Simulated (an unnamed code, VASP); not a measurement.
## Mo: VASP beside the unnamed code

File INCAR:

```
  PREC = Accurate
  ENCUT = 520
  EDIFF = 1E-6
  ISMEAR = -1
  SIGMA = 0.1
  LREAL = False
  LASPH = True
  NELM = 100
  ALGO = Normal
  ISIF = 2
  LWAVE = False
  LCHARG = False
  GGA = B5
  ALDAX = 1.0
  AGGAX = 1.0
  AGGAC = 1.0
  ALDAC = 0.0
  NBANDS = 36
```

Contents of KPOINTS:

```
regular mesh
0
Gamma
  14 14 4
```

File POSCAR:

```
Mo
1.0
    2.8417013883      0.0000000000      0.0000000000
   -1.4208506942      2.4609855923      0.0000000000
    0.0000000000      0.0000000000      9.9544640957
Mo
4
Direct
    0.0000000000      0.0000000000      1.0000000000
    1.0000000000      0.0000000000      0.5000000000
    0.3333333333      0.6666666667      0.2500000000
    0.6666666667      0.3333333333      0.7500000000
```

Input for the unnamed code:

```yaml
crystal:
  lattice:
    - [2.8417013883, 0.0, 0.0]
    - [-1.4208506942, 2.4609855923, 0.0]
    - [0.0, 0.0, 9.9544640957]
  atoms:
    - { symbol: Mo, position: [0.0, 0.0, 1.0] }
    - { symbol: Mo, position: [1.0, 0.0, 0.5] }
    - { symbol: Mo, position: [0.3333333333, 0.6666666667, 0.25] }
    - { symbol: Mo, position: [0.6666666667, 0.3333333333, 0.75] }
hamiltonian:
  xc: blyp
  pseudopotentials:
    kind: paw
    paw:
      Mo: "pseudopotentials/Mo.paw"
basis:
  ecutwfc: 420
  fft_grid_basis: typed
kpoints:
  mp_grid: { grid: [14, 14, 4], shift: [0, 0, 0] }
magnetization:
  spin_polarized: false
scf:
  occupations: { method: fermi_dirac, width: 0.1 }
  lower_state_search: "off"
output:
  stress: true
```

Alike in both runs: task single point; functional BLYP; k mesh 14 × 14 × 4; occupations fermi-dirac, width 0.1 eV; no spin polarisation.

|  | VASP | unnamed code |
| --- | --- | --- |
| version | VASP 6.6.1 | unnamed code |
| potentials or method | VASP PAW PBE potentials, release 64 (Mo_sv) | plane waves (420 eV) with PAW, scalar-relativistic |
| plane-wave cutoff (eV) | 520 | 420 |
| valence electrons in the cell | 56 | 56 |

The unnamed code gave:

* pressure (GPa): -7.7
* traceless stress, the component that is largest in VASP (GPa): 0.72

Problem. What did VASP give for the same quantities?

Solution. Pressure (GPa): -7.0; traceless stress, the component that is largest in VASP (GPa): 0.58.

VASP's potentials were made for PBE, not for BLYP.

How long it took:

- unnamed code: 4.5 s of wall time on 2 threads of an Arm Neoverse V1, started by `dft run input.yaml --threads 2 --pin off --max-ram 5120MiB --backend cpu --events-out ev --progress --plain --runs-dir out`.

Each run was timed once on a host shared with other jobs, which can slow it. A time includes anything else that the run computed. The unnamed code was a development build.
